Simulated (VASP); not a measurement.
A run of VASP 6.6.1:

INCAR

```
PREC = Accurate
ENCUT = 520
EDIFF = 1E-6
ISMEAR = 0
SIGMA = 0.04
LREAL = F
LASPH = T
NELM = 120
ALGO = Normal
ISIF = 2
LWAVE = F
LCHARG = T
LDIPOL = T
IDIPOL = 3
DIPOL = 0.5 0.5 0.516
GGA = PS
IVDW = 12
LELF = T
LVHAR = T
LVACPOTAV = T
NBANDS = 30
GGA_COMPAT = F
NELMDL = -8
```

Contents of KPOINTS:

```
regular mesh
0
Gamma
  12 12 1
```

POSCAR

```
GaWSe2N
1.0
    3.2095680750      0.0000000000      0.0000000000
   -1.6047840375      2.7795674882      0.0000000000
    0.0000000000      0.0000000000     21.5600000000
Se W Ga N
2 1 1 1
Direct
    0.6666666667      0.3333333333      0.3422323900
    0.6666666667      0.3333333333      0.4992430476
    0.3333333333      0.6666666667      0.4207194137
    0.3333333333      0.6666666667      0.6592105612
    0.6666666667      0.3333333333      0.6602272405
```

Potentials or basis: VASP PAW PBE potentials, release 64 (Se, W_sv, Ga_d, N).

Command:

```bash
$ cat potpaw_PBE.64/Se/POTCAR potpaw_PBE.64/W_sv/POTCAR potpaw_PBE.64/Ga_d/POTCAR potpaw_PBE.64/N/POTCAR > POTCAR
$ mpirun -np 1 vasp_std > vasp.out
```

Hardware: 1 thread of Intel(R) Xeon(R) Processor (Emerald Rapids), with other jobs on the host.

Q: How long does it take, and how much memory?

A: Wall time 3.6 min on 1 thread of Intel(R) Xeon(R) Processor (Emerald Rapids), on a shared host, peak memory 0.37 GiB. Counts: scf iterations 28, k points 19.
